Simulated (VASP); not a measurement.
A run of VASP 6.6.1:

The input POSCAR:

```
B48N47
1.0
    7.6229900000      0.0000000000      0.0000000000
    0.0000000000      8.8022710000      0.0000000000
    0.0000000000      0.0000000000      8.4065820000
B N
48 47
Direct
    0.0001230000      0.1665150000      0.0005580000
    0.0001430000      0.1666310000      0.5009080000
    0.3334690000      0.1664950000      0.0004000000
    0.3335320000      0.1656500000      0.5010890000
    0.1666150000      0.4165320000      0.0002210000
    0.1665550000      0.4164810000      0.5012230000
    0.0001220000      0.6669850000      0.0001830000
    0.9997070000      0.6677870000      0.5013090000
    0.6667310000      0.1665000000      0.0004040000
    0.6664740000      0.1658340000      0.5011210000
    0.5001060000      0.4165220000      0.9984220000
    0.5001150000      0.4080660000      0.5035000000
    0.3332710000      0.6667820000      0.9983240000
    0.3249720000      0.6709420000      0.5033070000
    0.1666700000      0.9167770000      0.0003510000
    0.1659570000      0.9170040000      0.5010610000
    0.8336080000      0.4165050000      0.0002270000
    0.8338130000      0.4163320000      0.5010730000
    0.6668840000      0.6667960000      0.9983910000
    0.6750420000      0.6707690000      0.5033510000
    0.5000890000      0.9168200000      0.0002000000
    0.5000680000      0.9167240000      0.5011400000
    0.8335360000      0.9167870000      0.0003660000
    0.8339890000      0.9172840000      0.5011870000
    0.1668150000      0.0833510000      0.2502350000
    0.1665480000      0.0834150000      0.7507940000
    0.0001260000      0.3329770000      0.2503320000
    0.0000410000      0.3328150000      0.7507860000
    0.5000540000      0.0836320000      0.2502420000
    0.5000130000      0.0837190000      0.7508500000
    0.3329390000      0.3334860000      0.2499930000
    0.3323900000      0.3330990000      0.7503960000
    0.1665910000      0.5828750000      0.2498600000
    0.1661470000      0.5825550000      0.7503310000
    0.0000090000      0.8333940000      0.2501010000
    0.0000000000      0.8334620000      0.7508730000
    0.8332800000      0.0834550000      0.2502470000
    0.8334910000      0.0834600000      0.7508220000
    0.6671620000      0.3334990000      0.2499740000
    0.6676860000      0.3330960000      0.7504120000
    0.5000310000      0.5833760000      0.2389230000
    0.4999910000      0.5832980000      0.7487240000
    0.3337630000      0.8336520000      0.2499590000
    0.3336440000      0.8342160000      0.7503800000
    0.8336070000      0.5826950000      0.2498090000
    0.8338630000      0.5824750000      0.7504070000
    0.6663580000      0.8336680000      0.2499600000
    0.6663730000      0.8342260000      0.7503930000
    0.0001330000      0.1665080000      0.1878240000
    0.0000780000      0.1665580000      0.6877610000
    0.3336140000      0.1671110000      0.1877870000
    0.3333780000      0.1668080000      0.6875990000
    0.1668150000      0.4167240000      0.1877340000
    0.1666070000      0.4165520000      0.6876520000
    0.0001540000      0.6665020000      0.1877270000
    0.0000040000      0.6665200000      0.6874020000
    0.6665860000      0.1671090000      0.1877770000
    0.6667420000      0.1668330000      0.6876280000
    0.5001280000      0.4177430000      0.1889890000
    0.5000820000      0.4170270000      0.6855090000
    0.3343410000      0.6661770000      0.1889320000
    0.3337210000      0.6664980000      0.6854200000
    0.1670780000      0.9163530000      0.1877530000
    0.1667870000      0.9165990000      0.6875600000
    0.8334530000      0.4166340000      0.1876790000
    0.8335790000      0.4165280000      0.6876670000
    0.6658770000      0.6661930000      0.1889530000
    0.6664180000      0.6664390000      0.6854350000
    0.5001000000      0.9167180000      0.1877050000
    0.5000630000      0.9169100000      0.6876570000
    0.8331150000      0.9163930000      0.1877880000
    0.8332890000      0.9166330000      0.6875980000
    0.1671720000      0.0831970000      0.4376920000
    0.1667950000      0.0833010000      0.9377360000
    0.0002450000      0.3335450000      0.4377470000
    0.0000520000      0.3333240000      0.9376730000
    0.5000350000      0.0831280000      0.4378210000
    0.5000260000      0.0833090000      0.9376710000
    0.3343040000      0.3354190000      0.4373430000
    0.3335420000      0.3335130000      0.9374120000
    0.1688930000      0.5832580000      0.4373430000
    0.1668750000      0.5833820000      0.9373200000
    0.9999770000      0.8333000000      0.4377900000
    0.0000240000      0.8333380000      0.9376600000
    0.8329480000      0.0836040000      0.4376820000
    0.8332740000      0.0833150000      0.9377460000
    0.6658280000      0.3354820000      0.4372980000
    0.6665420000      0.3335100000      0.9374230000
    0.5000380000      0.5833370000      0.9357610000
    0.3350510000      0.8315000000      0.4373410000
    0.3334560000      0.8331030000      0.9373810000
    0.8314330000      0.5825940000      0.4371820000
    0.8332070000      0.5833790000      0.9373960000
    0.6651240000      0.8315820000      0.4373380000
    0.6665960000      0.8330930000      0.9373960000
```

Contents of INCAR.step1:

```
PREC = Accurate ; ENCUT = 520
EDIFF = 1E-5 ; ISMEAR = -1
SIGMA = 0.05 ; LREAL = Auto
LASPH = True ; NELM = 120
ALGO = Normal ; ISIF = 2
LWAVE = True ; LCHARG = False
GGA = PE ; NELECT = 378.0
ISYM = -1 ; NBANDS = 242
GGA_COMPAT = False
```

INCAR.step2

```
PREC = Accurate ; ENCUT = 520
EDIFF = 1E-6 ; ISMEAR = -1
SIGMA = 0.05 ; LREAL = Auto
LASPH = True ; NELM = 120
ALGO = Normal ; ISIF = 2
LWAVE = False ; LCHARG = False
GGA = PE ; LHFCALC = True
HFSCREEN = 0.2079 ; PRECFOCK = Fast
ISTART = 1 ; NELECT = 378.0
ISYM = -1 ; NBANDS = 242
GGA_COMPAT = False
```

File KPOINTS:

```
explicit points
1
Reciprocal
  0.25000000   0.25000000   0.25000000 1
```

Potentials or basis: VASP PAW PBE potentials, release 64 (B, N).

The run is started by

```sh
$ cat potpaw_PBE.64/B/POTCAR potpaw_PBE.64/N/POTCAR > POTCAR
$ cp INCAR.step1 INCAR
$ mpirun -np 1 vasp_std > vasp.out
$ cp INCAR.step2 INCAR
$ mpirun -np 1 vasp_std > vasp.out
```

Hardware: 1 thread of AMD EPYC 7R43 64-Core Processor (Zen 3) (shared host).

Task: Estimate the wall time of this run.

Result: It took 46 min on 1 thread of AMD EPYC 7R43 64-Core Processor (Zen 3) (shared host), peak memory 0.81 GiB. Counts: k points 1.
